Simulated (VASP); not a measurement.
# Ni (Im-3m) in VASP: a series of runs

Ni is run at these levels: PBE; tasks: electric field gradients.

Program: VASP 6.6.1. These are calculated values, not measurements. Logs are shortened: lines on timing, memory, paths and dates and some standing lists are left out, and cuts for length are marked.

## Step 1: The cell of the first run

It takes space group Im-3m (No. 229, cubic). The conventional cell has a = 2.764 Å, b = 2.764 Å, c = 2.764 Å, α = 90.00°, β = 90.00°, γ = 90.00°. Within 3.2 Å of Ni (site symmetry m-3m) lie 14 Ni at 2.39 to 2.76 Å.

## Step 2: Electric field gradients, PBE, collinear spin, ferromagnetic start (volume scaled by 0.96)

The input, INCAR:

```
ALGO = Normal
EDIFF = 1E-8
ENCUT = 520
GGA = PE
ISIF = 2
ISMEAR = -1
ISPIN = 2
LASPH = T
LCHARG = F
LEFG = T
LMAXMIX = 4
LORBIT = 11
LREAL = F
LWAVE = F
MAGMOM = 1.5
NBANDS = 15
NELM = 150
PREC = Accurate
SIGMA = 0.08
```

The input, KPOINTS:

```
k-points
0
Gamma
  18 18 18
```

The input, POSCAR:

```
Ni
1.0
   -1.3819861724      1.3819861724      1.3819861724
    1.3819861724     -1.3819861724      1.3819861724
    1.3819861724      1.3819861724     -1.3819861724
Ni
1
Direct
    0.0000000000      0.0000000000      0.0000000000
```

Potentials or basis: VASP PAW PBE potentials, release 64 (Ni).

Launch:

```bash
$ cat potpaw_PBE.64/Ni/POTCAR > POTCAR
$ mpirun -np 1 vasp_std > vasp.out
```

OUTCAR:

```text
EDIFF = 1E-8
   ENCUT = 520
   GGA = PE
   ISIF = 2
   ISMEAR = -1
   ISPIN = 2
   LASPH = T
   LORBIT = 11
   LREAL = F
   NELM = 150
   PREC = Accurate

 ion  position               nearest neighbor table
   1  0.000  0.000  0.000-

  LATTYP: Found a body centered cubic cell.
 ALAT       =     2.7639723448

  Lattice vectors:

 A1 = (  -1.3819861724,   1.3819861724,   1.3819861724)
 A2 = (   1.3819861724,  -1.3819861724,   1.3819861724)
 A3 = (   1.3819861724,   1.3819861724,  -1.3819861724)

Analysis of symmetry for initial positions (statically):
=====================================================================
 Subroutine PRICEL returns:
 Original cell was already a primitive cell.

 Routine SETGRP: Setting up the symmetry group for a
 body centered cubic supercell.

 Subroutine GETGRP returns: Found 48 space group operations
 (whereof 48 operations were pure point group operations)
 out of a pool of 48 trial point group operations.

The static configuration has the point symmetry O_h .

Analysis of symmetry for dynamics (positions and initial velocities):
=====================================================================
 Subroutine PRICEL returns:
 Original cell was already a primitive cell.

 Routine SETGRP: Setting up the symmetry group for a
 body centered cubic supercell.

 Subroutine GETGRP returns: Found 48 space group operations
 (whereof 48 operations were pure point group operations)
 out of a pool of 48 trial point group operations.

The dynamic configuration has the point symmetry O_h .

Analysis of structural, dynamic, and magnetic symmetry:
=====================================================================
 Subroutine PRICEL returns:
 Original cell was already a primitive cell.

 Routine SETGRP: Setting up the symmetry group for a
 body centered cubic supercell.

 Subroutine GETGRP returns: Found 48 space group operations
 (whereof 48 operations were pure point group operations)
 out of a pool of 48 trial point group operations.

The overall configuration has the point symmetry O_h .

 Subroutine INISYM returns: Found 48 space group operations
 (whereof 48 operations are pure point group operations),
 and found     1 'primitive' translations

----------------------------------------------------------------------------------------

                                     Primitive cell

  volume of cell :      10.5577

  direct lattice vectors                    reciprocal lattice vectors
    -1.381986172  1.381986172  1.381986172     0.000000000  0.361798121  0.361798121
     1.381986172 -1.381986172  1.381986172     0.361798121  0.000000000  0.361798121
     1.381986172  1.381986172 -1.381986172     0.361798121  0.361798121  0.000000000

  length of vectors
     2.393670266  2.393670266  2.393670266     0.511659809  0.511659809  0.511659809

  position of ions in fractional coordinates (direct lattice)
     0.000000000  0.000000000  0.000000000

  ion indices of the primitive-cell ions
   primitive index   ion index
                 1           1

----------------------------------------------------------------------------------------

 KPOINTS: k-points

Automatic generation of k-mesh.
 Grid dimensions read from file:
 generate k-points for:   18   18   18

 Generating k-lattice:

  Cartesian coordinates                     Fractional coordinates (reciprocal lattice)
     0.000000000  0.020099896  0.020099896     0.055555556  0.000000000  0.000000000
     0.020099896  0.000000000  0.020099896     0.000000000  0.055555556  0.000000000
     0.020099896  0.020099896  0.000000000     0.000000000  0.000000000  0.055555556

  Length of vectors
     0.028425545  0.028425545  0.028425545

  Shift w.r.t. Gamma in fractional coordinates (k-lattice)
     0.000000000  0.000000000  0.000000000

 Subroutine IBZKPT returns following result:
 ===========================================

[... 62 lines left out ...]
   ISMEAR =    -1;   SIGMA  =   0.08  broadening in eV -4-tet -1-fermi 0-gaus
   EFERMI_NEDOS =   21; number of points for ismear=-14 and -15
   IALGO  =     38    algorithm
   IMIX   =      4    mixing-type and parameters
     AMIX     =   0.40;   BMIX     =  1.00
     AMIX_MAG =   1.60;   BMIX_MAG =  1.00
  volume/ion in A,a.u.               =      10.56        71.25
  Fermi-wavevector in a.u.,A,eV,Ry     =   1.607747  3.038202 35.169040  2.584852
  Thomas-Fermi vector in A             =   2.703727
   LORBIT       =     11    0 simple, 1 ext, 2 COOP (PROOUT), +10 PAW based schemes
   GGA     = PE    functional components
   LHFCALC =     F    Hartree Fock is set to
   AEXX    =    0.0000 exact exchange contribution
   IVDW    =     0    specifies the selected vdW correction
   LEPSILON=     F    determine dielectric tensor
   LRPA    =     F    only Hartree local field effects (RPA)
 spin polarized calculation
  energy-cutoff  :      520.00
  volume of cell :       10.56
 maximum number of plane-waves:       321
 NGX is ok and might be reduce to    18
   NGX =  9   NGY =  9   NGZ =  9

 number of electron      10.0000006 magnetization       0.5234901

 Free energy of the ion-electron system (eV)
  ---------------------------------------------------
  ext. energy  EPLUGINS =         0.00000000
  ---------------------------------------------------
  free energy    TOTEN  =        -5.38249918 eV

  energy without entropy =       -5.34614597  energy(sigma->0) =       -5.36432257

 E-fermi :   9.6757     XC(G=0): -13.4291

 val. band max:        9.6747195184   @ k =   0.5000   0.0000   0.0000
 cond. band min:       9.6802674985   @ k =  -0.4444   0.5000   0.3333
 fundamental gap:      0.0055479802
 Fermi energy:         9.6756824582

 spin component 1

 k-point     1 :       0.0000    0.0000    0.0000
  band No.  band energies     occupation
      1       0.5822      1.00000
      2       7.3322      1.00000
      3       7.3322      1.00000
      4       7.3322      1.00000
      5       8.7856      0.99999
      6       8.7856      0.99999
      7      36.4472      0.00000
      8      36.4472      0.00000
      9      36.4472      0.00000
     10      41.5505      0.00000
     11      41.5505      0.00000
     12      42.8378      0.00000
     13      42.8378      0.00000
     14      42.8378      0.00000
[... 403 lines left out ...]
      4       8.6786      1.00000
      5       9.1334      0.99886
      6      11.0150      0.00000
      7      17.3627      0.00000
      8      26.2866      0.00000
      9      29.7301      0.00000
     10      35.6614      0.00000
     11      40.5342      0.00000
     12      44.0873      0.00000
     13      49.8352      0.00000
     14      53.3762      0.00000
     15      55.8622      0.00000

 [... further k-points ...]

 spin component 2

 k-point     1 :       0.0000    0.0000    0.0000
  band No.  band energies     occupation
      1       0.5729      1.00000
      2       7.9580      1.00000
      3       7.9580      1.00000
      4       7.9580      1.00000
      5       9.2569      0.99470
      6       9.2569      0.99470
      7      36.3565      0.00000
      8      36.3565      0.00000
      9      36.3565      0.00000
     10      41.4870      0.00000
     11      41.4870      0.00000
     12      43.0160      0.00000
     13      43.0160      0.00000
     14      43.0160      0.00000
[... 403 lines left out ...]
      4       9.2131      0.99693
      5       9.6652      0.53260
      6      11.4003      0.00000
      7      17.6311      0.00000
      8      26.3551      0.00000
      9      29.7826      0.00000
     10      35.7220      0.00000
     11      40.6109      0.00000
     12      44.0764      0.00000
     13      49.9396      0.00000
     14      53.4795      0.00000
     15      56.8961      0.00000

 [... further k-points ...]

------------------------ aborting loop because EDIFF is reached ----------------------------------------

  FORCE on cell =-STRESS in cart. coord.  units (eV):
  Direction    XX          YY          ZZ          XY          YZ          ZX
  --------------------------------------------------------------------------------------
  -------------------------------------------------------------------------------------
  Total        0.5513562      0.5513562      0.5513562      0.0000000      0.0000000     -0.0000000
  in kB       83.6703844     83.6703844     83.6703844      0.0000000      0.0000000     -0.0000000
  external PRESSURE =      83.6703844 kB  Pullay stress =       0.0000000 kB

 VOLUME and BASIS-vectors are now :
 -----------------------------------------------------------------------------
  energy-cutoff  :      520.00
  volume of cell :       10.56
      direct lattice vectors                 reciprocal lattice vectors
    -1.381986172  1.381986172  1.381986172     0.000000000  0.361798121  0.361798121
     1.381986172 -1.381986172  1.381986172     0.361798121  0.000000000  0.361798121
     1.381986172  1.381986172 -1.381986172     0.361798121  0.361798121  0.000000000

 POSITION                                       TOTAL-FORCE (eV/Angst)
 -----------------------------------------------------------------------------------
      0.00000      0.00000      0.00000         0.000000     -0.000000      0.000000
 -----------------------------------------------------------------------------------
    total drift:                                0.000000      0.000000      0.000000

  FREE ENERGIE OF THE ION-ELECTRON SYSTEM (eV)
  ---------------------------------------------------
  free  energy   TOTEN  =        -5.3824991792 eV

  energy  without entropy=       -5.3461459698  energy(sigma->0) =       -5.36432257

 Electric field gradients (V/A^2)
---------------------------------------------------------------------
 ion       V_xx      V_yy      V_zz      V_xy      V_xz      V_yz
---------------------------------------------------------------------
   1       0.000    -0.000    -0.000     0.000     0.000     0.000
---------------------------------------------------------------------

 Electric field gradients after diagonalization (V/A^2)
 (convention: |V_zz| > |V_xx| > |V_yy|)
----------------------------------------------------------------------
 ion       V_xx      V_yy      V_zz     asymmetry (V_yy - V_xx)/ V_zz
----------------------------------------------------------------------
   1      -0.000    -0.000     0.000       0.000
----------------------------------------------------------------------

           NMR quadrupolar parameters

 Cq : quadrupolar parameter    Cq=e*Q*V_zz/h
 eta: asymmetry parameters     (V_yy - V_xx)/ V_zz
 Q  : nuclear electric quadrupole moment in mb (millibarn)
----------------------------------------------------------------------
 ion       Cq(MHz)       eta       Q (mb)
----------------------------------------------------------------------
   1       0.000       0.000       1.000
----------------------------------------------------------------------

 total charge

# of ion       s       p       d       tot
------------------------------------------
    1        0.504   0.516   8.348   9.369

 magnetization (x)

# of ion       s       p       d       tot
------------------------------------------
    1       -0.004  -0.016   0.549   0.529
```

It took 57 s on 1 thread of Intel Xeon 6975P-C, shared host; peak memory 0.16 GiB.

What came out:

| Item | Value |
| --- | --- |
| Free energy | -5.3825 eV |
| Pressure | 8.4 GPa |
| Net moment | 0.52 μB per cell |
| Site moments | Ni +0.53 μB |
| Valence electrons inside the program's atomic spheres | Ni 9.37 |

Levels at points of the mesh, in eV from the Fermi level:
Spin up:
| k point | band 3 | band 4 | band 5 | band 6 | band 7 | band 8 |
| --- | --- | --- | --- | --- | --- | --- |
| (0.00, 0.00, 0.00) | -2.34 | -2.34 | -0.89 | -0.89 | 26.77 | 26.77 |
| (0.50, 0.00, 0.00) | -0.96 | -0.73 | 0.00 | 0.24 | 6.73 | 19.39 |
| (0.50, 0.50, 0.50) | -0.23 | -0.23 | -0.23 | 9.98 | 9.98 | 9.98 |
Spin down:
| k point | band 2 | band 3 | band 4 | band 5 | band 6 | band 7 | band 8 | band 9 |
| --- | --- | --- | --- | --- | --- | --- | --- | --- |
| (0.00, 0.00, 0.00) | -1.72 | -1.72 | -1.72 | -0.42 | -0.42 | 26.68 | 26.68 | 26.68 |
| (0.50, 0.00, 0.00) | -2.73 | -0.43 | -0.24 | 0.21 | 0.72 | 7.06 | 19.33 | 20.60 |
| (0.50, 0.50, 0.50) | -4.03 | 0.48 | 0.48 | 0.48 | 10.01 | 10.01 | 10.01 | 16.07 |

Caveat: without QUAD_EFG the Cq values of the log hold for a quadrupole moment of 1 mb, not for the nuclei.

## Step 3: Electric field gradients, PBE, collinear spin, ferromagnetic start (volume scaled by 0.98)

The input, INCAR:

```
SYSTEM = Ni
ALGO = Normal
EDIFF = 1E-8
ENCUT = 520
GGA = PE
ISIF = 2
ISMEAR = -1
ISPIN = 2
LASPH = .TRUE.
LCHARG = .FALSE.
LEFG = .TRUE.
LMAXMIX = 4
LORBIT = 11
LREAL = .FALSE.
LWAVE = .FALSE.
MAGMOM = 1.5
NBANDS = 15
NELM = 150
PREC = Accurate
SIGMA = 0.08
```

The input, KPOINTS:

```
k-points
0
G
  18 18 18
  0 0 0
```

The input, POSCAR:

```
Ni
1.0
   -1.3915174127      1.3915174127      1.3915174127
    1.3915174127     -1.3915174127      1.3915174127
    1.3915174127      1.3915174127     -1.3915174127
Ni
1
Direct
    0.0000000000      0.0000000000      0.0000000000
```

Potentials or basis: VASP PAW PBE potentials, release 64 (Ni).

Launch:

```bash
$ cat potpaw_PBE.64/Ni/POTCAR > POTCAR
$ mpirun -np 1 vasp_std > vasp.out
```

OUTCAR:

```text
SYSTEM = Ni
   EDIFF = 1E-8
   ENCUT = 520
   GGA = PE
   ISIF = 2
   ISMEAR = -1
   ISPIN = 2
   LASPH = .TRUE.
   LORBIT = 11
   LREAL = .FALSE.
   NELM = 150
   PREC = Accurate

 ion  position               nearest neighbor table
   1  0.000  0.000  0.000-

  LATTYP: Found a body centered cubic cell.
 ALAT       =     2.7830348254

  Lattice vectors:

 A1 = (  -1.3915174127,   1.3915174127,   1.3915174127)
 A2 = (   1.3915174127,  -1.3915174127,   1.3915174127)
 A3 = (   1.3915174127,   1.3915174127,  -1.3915174127)

Analysis of symmetry for initial positions (statically):
=====================================================================
 Subroutine PRICEL returns:
 Original cell was already a primitive cell.

 Routine SETGRP: Setting up the symmetry group for a
 body centered cubic supercell.

[... 1074 lines left out ...]
    -1.391517413  1.391517413  1.391517413     0.000000000  0.359319974  0.359319974
     1.391517413 -1.391517413  1.391517413     0.359319974  0.000000000  0.359319974
     1.391517413  1.391517413 -1.391517413     0.359319974  0.359319974  0.000000000

 POSITION                                       TOTAL-FORCE (eV/Angst)
 -----------------------------------------------------------------------------------
      0.00000      0.00000      0.00000        -0.000000      0.000000      0.000000
 -----------------------------------------------------------------------------------
    total drift:                                0.000000      0.000000      0.000000

  FREE ENERGIE OF THE ION-ELECTRON SYSTEM (eV)
  ---------------------------------------------------
  free  energy   TOTEN  =        -5.3908580324 eV

  energy  without entropy=       -5.3541625042  energy(sigma->0) =       -5.37251027

 Electric field gradients (V/A^2)
---------------------------------------------------------------------
 ion       V_xx      V_yy      V_zz      V_xy      V_xz      V_yz
---------------------------------------------------------------------
   1       0.000    -0.000     0.000    -0.001    -0.001    -0.001
---------------------------------------------------------------------

 Electric field gradients after diagonalization (V/A^2)
 (convention: |V_zz| > |V_xx| > |V_yy|)
----------------------------------------------------------------------
 ion       V_xx      V_yy      V_zz     asymmetry (V_yy - V_xx)/ V_zz
----------------------------------------------------------------------
   1       0.001     0.001    -0.002       0.000
----------------------------------------------------------------------

           NMR quadrupolar parameters

 Cq : quadrupolar parameter    Cq=e*Q*V_zz/h
 eta: asymmetry parameters     (V_yy - V_xx)/ V_zz
 Q  : nuclear electric quadrupole moment in mb (millibarn)
----------------------------------------------------------------------
 ion       Cq(MHz)       eta       Q (mb)
----------------------------------------------------------------------
   1      -0.000       0.000       1.000
----------------------------------------------------------------------

 total charge

# of ion       s       p       d       tot
------------------------------------------
    1        0.496   0.498   8.338   9.331

 magnetization (x)

# of ion       s       p       d       tot
------------------------------------------
    1       -0.004  -0.016   0.567   0.547
```

OSZICAR:

```text
N       E                     dE             d eps       ncg     rms          rms(c)
DAV:   1     0.335679766677E+02    0.33568E+02   -0.41948E+03 12303   0.866E+02
DAV:   2    -0.484756280723E+01   -0.38416E+02   -0.35695E+02 13296   0.164E+02
DAV:   3    -0.626825393862E+01   -0.14207E+01   -0.14026E+01 14346   0.307E+01
DAV:   4    -0.627670036116E+01   -0.84464E-02   -0.84447E-02 14187   0.228E+00
DAV:   5    -0.627679703368E+01   -0.96673E-04   -0.96672E-04 14735   0.219E-01    0.102E+01
DAV:   6    -0.568531854552E+01    0.59148E+00   -0.11452E+01 16922   0.383E+01    0.563E+00
DAV:   7    -0.540740049772E+01    0.27792E+00   -0.20579E+00 15743   0.144E+01    0.195E+00
DAV:   8    -0.539361038435E+01    0.13790E-01   -0.26931E-02 15257   0.109E+00    0.951E-01
DAV:   9    -0.539137559772E+01    0.22348E-02   -0.12632E-03 18992   0.213E-01    0.283E-01
DAV:  10    -0.539083800264E+01    0.53760E-03   -0.79000E-04 18900   0.168E-01    0.561E-02
DAV:  11    -0.539085622210E+01   -0.18219E-04   -0.15986E-05 13825   0.322E-02    0.244E-02
DAV:  12    -0.539085719674E+01   -0.97464E-06   -0.12740E-05 18593   0.320E-02    0.126E-02
DAV:  13    -0.539085766557E+01   -0.46883E-06   -0.39178E-07 14701   0.730E-03    0.573E-03
DAV:  14    -0.539085809667E+01   -0.43109E-06   -0.66720E-07 17412   0.719E-03    0.163E-03
DAV:  15    -0.539085805379E+01    0.42878E-07   -0.21902E-08 12499   0.123E-03    0.332E-04
DAV:  16    -0.539085803735E+01    0.16436E-07   -0.27250E-09  8706   0.522E-04    0.183E-04
DAV:  17    -0.539085803242E+01    0.49276E-08   -0.51248E-10  6837   0.202E-04
   1 F= -.53908580E+01 E0= -.53725103E+01  d E =-.366955E-01  mag=     0.5394
```

stdout:

```text
POSCAR found type information on POSCAR Ni
 POSCAR found :  1 types and       1 ions
 scaLAPACK will be used
 LDA part: xc-table for (Slater+PW92), standard interpolation
 POSCAR, INCAR and KPOINTS ok, starting setup
 FFT: planning ... GRIDC
 FFT: planning ... GRID_SOFT
 FFT: planning ... GRID
 WAVECAR not read
 entering main loop
ion   1
```

Wall time 57 s (1 thread of Intel Xeon 6975P-C, shared host); peak memory 0.16 GiB.

Results:

- Free energy: -5.3909 eV
- Pressure: 3.9 GPa
- Net moment: 0.54 μB per cell
- Site moments: Ni +0.55 μB
- Valence electrons inside the program's atomic spheres: Ni 9.33

Levels at points of the mesh, in eV from the Fermi level:
Spin up:
```tsv
k point	band 3	band 4	band 5	band 6	band 7	band 8
(0.00, 0.00, 0.00)	-2.30	-2.30	-0.89	-0.89	26.55	26.55
(0.50, 0.00, 0.00)	-0.97	-0.74	-0.04	0.26	6.56	19.19
(0.50, 0.50, 0.50)	-0.26	-0.26	-0.26	9.84	9.84	9.84
```
Spin down:
```csv
k point,band 3,band 4,band 5,band 6,band 7,band 8
"(0.00, 0.00, 0.00)",-1.66,-1.66,-0.40,-0.40,26.46,26.46
"(0.50, 0.00, 0.00)",-0.42,-0.23,0.23,0.70,6.89,19.13
"(0.50, 0.50, 0.50)",0.47,0.47,0.47,9.87,9.87,9.87
```

Caveat: without QUAD_EFG the Cq values of the log hold for a quadrupole moment of 1 mb, not for the nuclei.

[end of part 1 of 2]
